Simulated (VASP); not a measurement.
Here is a VASP 6.6.1 calculation.

INCAR

```
PREC = Accurate ; ENCUT = 600
EDIFF = 1E-7 ; ISMEAR = 0
SIGMA = 0.2 ; LREAL = Auto
LASPH = T ; NELM = 100
ALGO = Normal ; ISIF = 3
LWAVE = F ; LCHARG = F
GGA = PE ; IBRION = 2
NSW = 80 ; EDIFFG = -0.025
```

Contents of KPOINTS:

```
Automatic mesh
0
Gamma
  4 3 3
```

File POSCAR:

```
Si7N
1.0
    0.0186740078      0.0844275182      5.9526915947
    7.3387004579      0.0018831765      0.0231019173
   -3.6677193503      6.2862562849      0.0789024929
Si N
14 2
Direct
    0.8240887680      0.3264081971      0.6667310341
   -0.0003905573      0.6616875740      0.8336189194
   -0.0050308724      0.1655269574      0.8329647903
    0.0058645950      0.1826154033      0.3405492598
    0.9064595542      0.3709141733      0.1934136107
    0.8988491333      0.8143152244      0.6289239163
    0.9037622217      0.8047426703      0.1721497239
    0.3151486814      0.6757766968      0.3338778221
    0.5039213147      0.8212486100      0.6523983550
    0.5179650430      0.3382742054      0.1585272135
    0.5006279814      0.8285215239      0.1820399589
    0.3989913961      0.1754588349      0.3591806923
    0.3955791734      0.2056006781      0.8259506101
    0.3918355451      0.6163504180      0.8097366120
    0.5063142451      0.3353966997      0.6609574670
   -0.0039862228      0.6771621334      0.3489800146
```

Potentials or basis: VASP PAW PBE potentials, release 64 (Si, N).

Run with:

```bash
$ cat potpaw_PBE.64/Si/POTCAR potpaw_PBE.64/N/POTCAR > POTCAR
$ mpirun -np 1 vasp_std > vasp.out
```

Question: Predict the band gap on the k mesh.

Answer: Zero (bands 33 and 34 overlap by 1.78 eV).

Question: Estimate the relaxed volume.

Answer: 17.25 Å³/atom.

The path:
```
step  energy change (eV)  largest force (eV/Å)  pressure (GPa)  volume (Å³)
   1              0.0000                2.4412            1.28       274.60
   2             -0.7280                0.9053           -1.33       279.98
   3             -0.7678                0.7778           -1.06       278.92
   4             -0.8692                0.3705            0.33       275.07
   5             -0.8701                0.3783            0.20       275.39
   6             -0.8965                0.1681            0.15       275.53
   7             -0.8971                0.1768            0.14       275.55
   8             -0.9040                0.1093           -0.10       276.18
   9             -0.9045                0.1201           -0.19       276.40
  10             -0.9083                0.0772            0.02       275.86
  11             -0.9091                0.0834            0.16       275.50
  12             -0.9111                0.0576           -0.05       276.06
  13             -0.9112                0.0698           -0.12       276.25
  14             -0.9127                0.0356           -0.05       276.07
  15             -0.9129                0.0534           -0.01       275.95
  16             -0.9136                0.0284            0.05       275.80
  17             -0.9136                0.0294            0.06       275.78
  18             -0.9139                0.0212           -0.05       276.05
```

Time and hardware: the PBE cell relaxation behind this (16 atoms in its input) took 47 min of wall time on one MPI rank of AMD EPYC 9R45 (Zen 5). The host was shared, so the time is rough.
